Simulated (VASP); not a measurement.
The system is Mg2ZnTeS2.

```xyz
6
Lattice="3.1483 -5.4509 0.0000 3.1483 5.4509 0.0000 0.0000 0.0000 3.5719" Properties=species:S:1:pos:R:3 pbc="T T T"
Mg    3.1483    3.6308    0.0000
Mg    3.1483   -3.6308    0.0000
Zn    0.0000    0.0000    1.7859
Te    3.1483    0.0000    0.0000
S     1.5741    2.7255    1.7859
S     1.5741   -2.7255    1.7859
```

The cell was generated, and may not be a known phase.

- Program: VASP 6.6.1
- Task: relaxation of cell and atoms
- Functional: PBE
- Potentials or basis: VASP PAW PBE potentials, release 64 (Mg, Zn, Te, S)
- Cutoff: 600 eV
- k mesh: 2 × 2 × 3
- Occupations: gaussian, width 0.15 eV
- Spin: no spin polarisation

At the start: pressure 3.1 GPa; volume 20.43 Å³/atom.

**Question.** How do energy, volume and symmetry change on relaxing?

**Answer.** Over 19 steps the energy falls by 322.7 meV/atom and the volume is 22.36 Å³/atom (+9.4 %); space group Cmmm (No. 65, to 0.1 Å) before and after.

The path:
```
step  energy change (eV)  largest force (eV/Å)  pressure (GPa)  volume (Å³)
   1              0.0000                1.7247            3.10       122.60
   2             -0.4404                1.0218            0.16       129.67
   3             -0.7439                0.3657           -2.80       142.45
   4             -0.7766                0.2250           -3.45       147.04
   5             -1.1157                0.5957           -0.61       141.49
   6             -1.1287                0.7812            0.17       140.33
   7             -1.2477                1.0773            0.13       140.20
   8             -1.5030                1.3137            0.95       139.20
   9             -1.5719                1.1955            0.59       139.89
  10             -1.7155                0.7450           -0.49       141.90
  11             -1.6067                0.3660           -2.29       145.73
  12             -1.7488                0.4020           -1.12       143.04
  13             -1.8408                0.2731           -1.12       141.73
  14             -1.8987                0.0594           -0.99       139.66
  15             -1.8989                0.0435           -0.98       139.52
  16             -1.9131                0.0833           -0.42       137.47
  17             -1.9215                0.1362            0.40       134.72
  18             -1.9316                0.0798            0.17       134.48
  19             -1.9362                0.0087           -0.09       134.16
```

Final structure:
```cif
data_structure
_symmetry_space_group_name_H-M 'P 1'
_symmetry_Int_Tables_number 1
_cell_length_a 7.5226
_cell_length_b 7.5226
_cell_length_c 3.6023
_cell_angle_alpha 90.000
_cell_angle_beta 90.000
_cell_angle_gamma 138.844
_cell_volume 134.16
loop_
_atom_site_label
_atom_site_type_symbol
_atom_site_fract_x
_atom_site_fract_y
_atom_site_fract_z
_atom_site_occupancy
Mg1 Mg 0.16921 0.83079 0.00000 1
Mg2 Mg 0.83079 0.16921 0.00000 1
Zn1 Zn 0.00000 0.00000 0.50000 1
Te1 Te 0.50000 0.50000 0.00000 1
S1 S 0.00000 0.50000 0.50000 1
S2 S 0.50000 0.00000 0.50000 1
```

Caveat: the k points lie up to 0.63 Å⁻¹ apart in the final cell, too coarse for converged energies and pressures of a metal; a cell axis changed by over 15 % at a fixed basis, so the end point is rough.

Timing: the PBE cell relaxation behind this (6 atoms in its input) took 6.9 min on one MPI rank of Intel Xeon (Emerald Rapids). Launch command: `mpirun -np 1 vasp_std > vasp.out`. The host was shared, so the time is rough.
